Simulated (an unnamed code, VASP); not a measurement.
**One calculation of Al4O, two programs**

The input INCAR:

```
PREC = Accurate
ENCUT = 600
EDIFF = 1E-6
ISMEAR = 0
SIGMA = 0.1
LREAL = False
LASPH = True
NELM = 100
ALGO = Fast
ISIF = 3
LWAVE = False
LCHARG = False
GGA = PE
IBRION = 2
NSW = 100
EDIFFG = -0.01
```

Contents of KPOINTS:

```
regular mesh
0
Gamma
  16 16 4
```

File POSCAR:

```
Al4O
1.0
    1.3446874684     -2.5532781082      0.0000000000
    1.3446874684      2.5532781082      0.0000000000
    0.0000000000      0.0000000000     11.4856650763
Al O
4 1
Direct
    0.0000000000      0.0000000000      0.3759865170
    0.0000000000      0.0000000000      0.6240134830
    0.0000000000      0.0000000000      0.8714641069
    0.0000000000      0.0000000000      0.1285358931
    0.5000000000      0.5000000000      0.0000000000
```

Input for the unnamed code:

```yaml
crystal:
  lattice:
    - [1.3446874684, -2.5532781082, 0.0]
    - [1.3446874684, 2.5532781082, 0.0]
    - [0.0, 0.0, 11.4856650763]
  atoms:
    - { symbol: Al, position: [0.0, 0.0, 0.375986517] }
    - { symbol: Al, position: [0.0, 0.0, 0.624013483] }
    - { symbol: Al, position: [0.0, 0.0, 0.8714641069] }
    - { symbol: Al, position: [0.0, 0.0, 0.1285358931] }
    - { symbol: O, position: [0.5, 0.5, 0.0] }
basis:
  ecutwfc: 420
kpoints:
  mp_grid: { grid: [16, 16, 4] }
hamiltonian:
  xc: pbe
scf:
  occupations: { method: gaussian, width: 0.1 }
output:
  forces: true
  stress: true
  eigenvalues: true
  write_density: true
  write_potential: true
  elf: true
  volumetric_format: npy
relax:
  adjacent_minimum: "off"
  f_tol: 0.01
  max_steps: 80
  cell: { stress_tol: 0.05 }
```

Alike in both runs: task relaxation of cell and atoms; functional PBE; k mesh 16 × 16 × 4; occupations gaussian, width 0.1 eV; no spin polarisation.

|  | VASP | unnamed code |
| --- | --- | --- |
| version | VASP 6.6.1 | unnamed code |
| potentials or method | VASP PAW PBE potentials, release 64 (Al, O) | scalar-relativistic, plane waves, PAW |
| plane-wave cutoff (eV) | 600 | 420 |
| valence electrons in the cell | 18 | 18 |

|  | VASP | unnamed code | unnamed code less VASP |
| --- | --- | --- | --- |
| gap on the k mesh at the Fermi level, each at its own relaxed structure (eV) | none | none | - |
| relaxed volume (Å³/atom) | 15.77 | 15.79 | +0.017 |
| relaxed length of the cell vector where the two differ most in proportion (Å) | 11.461 | 11.470 | +0.0082 |

A gap of «none» marks a metal or a gap that the smearing closes.

Run times:

|  | unnamed code | VASP |
| --- | --- | --- |
| wall time | 27 s | not given |
| run on | 1 thread | 1 core |
| processor | AMD EPYC 9R45 (Zen 5) | virtual AMD Turin |
| launch command | `dft run input.yaml --threads 1 --pin off --max-ram 2560MiB --backend cpu --events-out ev --progress --plain --runs-dir out` | `mpirun -np 1 vasp_std > vasp.out` |

Each run was timed once on a shared host, so it is rough. The unnamed code's time covers its whole relaxation, of 6 steps. The unnamed code was a development build. These times show the scale of the cost.
